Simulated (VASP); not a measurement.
**Na2S: single point with PBE+D4**

Na2S:

```
S Na
1.0
     0.00000    3.25875    3.25875
     3.25875    0.00000    3.25875
     3.25875    3.25875    0.00000
S Na
1 2
Direct
  0.00000 0.00000 0.00000
  0.75000 0.75000 0.75000
  0.25000 0.25000 0.25000
```

```yaml
Program: VASP 6.6.1
Task: single point
Functional: PBE
Dispersion: D4
Potentials_or_basis: VASP PAW PBE potentials, release 64 (S, Na_pv)
Cutoff: 500 eV
k_mesh: 7 × 7 × 7
Occupations: fermi-dirac, width 0.05 eV
Spin: no spin polarisation
```

* Pressure: 0.0 GPa
* Band gap on the k mesh: 2.52 eV
* Dispersion energy per atom: -0.079 eV

Levels at points of the mesh, in eV from the valence-band top:
| k point | band 8 | band 9 | band 10 | band 11 | band 12 | band 13 |
| --- | --- | --- | --- | --- | --- | --- |
| (0.00, 0.00, 0.00) | 0.00 | 0.00 | 0.00 | 2.52 | 7.78 | 7.78 |

It took 13 s on 1 thread of Intel(R) Xeon(R) 6975P-C (Granite Rapids), on a shared host, peak memory 0.19 GiB.

As with any semilocal functional, this PBE gap is likely too small.
